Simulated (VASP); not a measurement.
Crystal: CoO.

```
Co O
1.0
     2.57053    0.00000    2.57053
     0.00000    2.57053    2.57053
     0.00000    0.00000    5.14105
Co O
2 2
Direct
  0.00000 0.00000 0.00000
  0.00000 0.00000 0.50000
  0.50000 0.50000 0.75000
  0.50000 0.50000 0.25000
```

Base run:

| Quantity | Value |
| --- | --- |
| Program | VASP 6.6.1 |
| Functional | LDA |
| Potentials or basis | VASP PAW LDA potentials, release 64 (Co, O) |
| Cutoff | 600 eV |
| k mesh | 7 × 7 × 7 |
| Occupations | gaussian, width 0.05 eV |
| Spin | no spin polarisation |
| Hubbard terms | Co d U = 1.0 eV |

Its results: band gap on the k mesh zero (bands 15 and 16 overlap by 0.42 eV); pressure -25.5 GPa.

Q: The run is repeated on the same cell with these changes: spin from no spin polarisation to collinear spin, ferromagnetic start; further incar settings from ALGO = Normal; EDIFF = 1e-06; NBANDS = 23 to ALGO = Normal; EDIFF = 1e-06; NBANDS = 27. What comes out?

A: Band gap on the k mesh zero (filled and empty bands overlap); pressure -9.2 GPa; net moment 6.00 μB per cell; site moments Co +2.49; O +0.45 μB.

Caveats: the cell stands under tension; U without spin polarisation on a metal has little footing (at least some runs).

Cost: of two timed runs behind this (LDA+U single point; inputs of 4 atoms), the shorter took 53 s of wall time and the longer 99 s, on one MPI rank of Intel Xeon (Emerald Rapids). Launch command: `mpirun -np 1 vasp_std > vasp.out`. The hosts were shared with other jobs, which can slow a run.
